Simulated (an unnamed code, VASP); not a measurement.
## PtSe2: VASP beside the unnamed code

Contents of POSCAR:

```
PtSe2
1.0
    3.8357206227      0.0000000000      0.0000000000
   -1.9178603114      3.3218315011      0.0000000000
    0.0000000000      0.0000000000      5.0620000000
Pt Se
1 2
Direct
    0.0000000000      0.0000000000      0.0000000000
    0.3333333333      0.6666666667      0.2500000000
    0.6666666667      0.3333333333      0.7500000000
```

File INCAR.step1:

```
SYSTEM = PtSe2
PREC = Accurate
ENCUT = 520
ISMEAR = 0
SIGMA = 0.15
LREAL = .FALSE.
LASPH = .TRUE.
NELM = 60
NBANDS = 18
GGA = PE
ALGO = Normal
EDIFF = 1E-4
LWAVE = .TRUE.
LCHARG = .FALSE.
```

The input INCAR.step2:

```
SYSTEM = PtSe2
PREC = Accurate
ENCUT = 520
EDIFF = 1E-7
ISMEAR = 0
SIGMA = 0.15
LREAL = .FALSE.
LASPH = .TRUE.
NELM = 60
ALGO = Normal
ISIF = 2
LWAVE = .FALSE.
LCHARG = .FALSE.
METAGGA = R2SCAN
LMIXTAU = .TRUE.
NBANDS = 18
ISTART = 1
```

The input KPOINTS:

```
Automatic mesh
0
G
  12 12 10
  0 0 0
```

Input for the unnamed code:

```yaml
crystal:
  lattice:
    - [3.8357206227, 0.0, 0.0]
    - [-1.9178603114, 3.3218315011, 0.0]
    - [0.0, 0.0, 5.062]
  atoms:
    - { symbol: Pt, position: [0.0, 0.0, 0.0] }
    - { symbol: Se, position: [0.3333333333, 0.6666666667, 0.25] }
    - { symbol: Se, position: [0.6666666667, 0.3333333333, 0.75] }
basis:
  ecutwfc: 500
kpoints:
  mp_grid: { grid: [12, 12, 10] }
hamiltonian:
  xc: r2scan
scf:
  occupations: { method: gaussian, width: 0.15 }
output:
  forces: true
  stress: true
  eigenvalues: true
```

Change from the starting cell: strain +0.030 along x and y, +0.000 along z, atoms carried along.

Alike in both runs: task single point; functional r2SCAN; k mesh 12 × 12 × 10; occupations gaussian, width 0.15 eV; no spin polarisation.

|  | VASP | unnamed code |
| --- | --- | --- |
| version | VASP 6.6.1 | unnamed code |
| potentials or method | VASP PAW PBE potentials, release 64 (Pt, Se) | scalar-relativistic, plane waves, PAW |
| plane-wave cutoff (eV) | 520 | 500 |
| valence electrons in the cell | 22 | 50 |

VASP gave:

* gap on the k mesh at the Fermi level (eV): none
* pressure (GPa): -3.3
* traceless stress, the component that is largest in VASP (GPa): 2.83
* rms of the force components (eV/Å): 0.104

Q: What did the unnamed code give for the same quantities?

A: gap on the k mesh at the Fermi level (eV): none; pressure (GPa): -3.4; traceless stress, the component that is largest in VASP (GPa): 2.87; rms of the force components (eV/Å): 0.108.

VASP's potentials were made for PBE, not for r2SCAN. Atom by atom the forces differ by 0.004 eV/Å (rms over components). A gap of «none» marks a metal or a gap that the smearing closes. The functional is the same, so the differences come from potentials, cutoffs and numerics. VASP's potentials hold 22 valence electrons a cell and the unnamed code's 50, so a difference there can come from the potentials and not from the codes.

Spin-orbit coupling is off throughout.

Time and hardware:

- unnamed code: 25 s of wall time on 1 thread of an Intel Xeon at 2.7 GHz, started by `dft run input.yaml --threads 1 --pin off --max-ram 2560MiB --backend cpu --events-out ev --progress --plain --runs-dir out`.

Each run was timed once on a host shared with other jobs, which can slow it. A run may also have computed things that aren't shown. The unnamed code was a development build.
